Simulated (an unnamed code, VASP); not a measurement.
# TiCo3: VASP beside the unnamed code

The input INCAR:

```
SYSTEM = TiCo3
PREC = Accurate
ENCUT = 520
EDIFF = 1E-6
ISMEAR = -1
SIGMA = 0.05
LREAL = .False.
LASPH = .True.
NELM = 150
ALGO = Fast
ISIF = 2
LWAVE = .False.
LCHARG = .True.
ISPIN = 2
MAGMOM = 2 2 2 1
LORBIT = 11
LMAXMIX = 4
GGA = PS
LELF = .True.
LVHAR = .True.
NBANDS = 32
```

File KPOINTS:

```
regular mesh
0
Gamma
  8 8 8
  0 0 0
```

Contents of POSCAR:

```
TiCo3
1.0
    3.5710000000      0.0000000000      0.0000000000
    0.0000000000      3.5710000000      0.0000000000
    0.0000000000      0.0000000000      3.5710000000
Co Ti
3 1
Direct
    0.5000000000      0.5000000000      0.0000000000
    0.5000000000      0.0000000000      0.5000000000
    0.0000000000      0.5000000000      0.5000000000
    0.0000000000      0.0000000000      0.0000000000
```

The input input.yaml:

```yaml
crystal:
  lattice:
    - [3.571, 0.0, 0.0]
    - [0.0, 3.571, 0.0]
    - [0.0, 0.0, 3.571]
  atoms:
    - { symbol: Co, position: [0.5, 0.5, 0.0], spin: 2.0 }
    - { symbol: Co, position: [0.5, 0.0, 0.5], spin: 2.0 }
    - { symbol: Co, position: [0.0, 0.5, 0.5], spin: 2.0 }
    - { symbol: Ti, position: [0.0, 0.0, 0.0], spin: 1.0 }
hamiltonian:
  xc: pbesol
  pseudopotentials: { kind: paw }
magnetization:
  spin_polarized: true
kpoints:
  mp_grid: { grid: [8, 8, 8] }
scf:
  occupations: { method: fermi_dirac, width: 0.05 }
output:
  forces: true
  stress: true
  eigenvalues: true
  write_density: true
  write_potential: true
  elf: true
  volumetric_format: npy
```

Alike in both runs: task single point; functional PBEsol; k mesh 8 × 8 × 8; occupations fermi-dirac, width 0.05 eV; collinear spin.

|  | VASP | unnamed code |
| --- | --- | --- |
| version | VASP 6.6.1 | unnamed code |
| potentials or method | VASP PAW PBE potentials, release 64 (Co, Ti_sv) | unnamed-code PAW |
| plane-wave cutoff (eV) | 520 | 420 |
| valence electrons in the cell | 39 | 63 |

```tsv
	VASP	unnamed code	unnamed code less VASP
gap on the k mesh at the Fermi level (eV)	none	none	-
pressure (GPa)	-8.2	-3.9	+4.38
net moment per atom (μB)	0.23	0.62	+0.392
size of the moment on the site where the two differ most (μB)	0.37	1.01	+0.641
```

The net moments are unlike, so the other rows may belong to different states. VASP's potentials were made for PBE, not for PBEsol. Site moments also hang on the region over which each program counts them. A gap of «none» marks a metal or a gap that the smearing closes. VASP's potentials hold 39 valence electrons a cell and the unnamed code's 63, so a difference there can come from the potentials and not from the codes.

How long it took:

|  | VASP | unnamed code |
| --- | --- | --- |
| wall time | not given | 11 s |
| run on | 1 core | 1 thread |
| processor | Intel Xeon 6975P-C (Granite Rapids) | Intel Xeon at 2.3 GHz |
| launch command | `mpirun -np 1 vasp_std > vasp.out` | `dft run input.yaml --threads 1 --pin off --max-ram 3584MiB --backend cpu --events-out ev --progress --plain --runs-dir out` |

Each time is that of a single run on a shared host, so it is rough. A time includes anything else that the run computed. The unnamed code was a development build. These times show the scale of the cost.
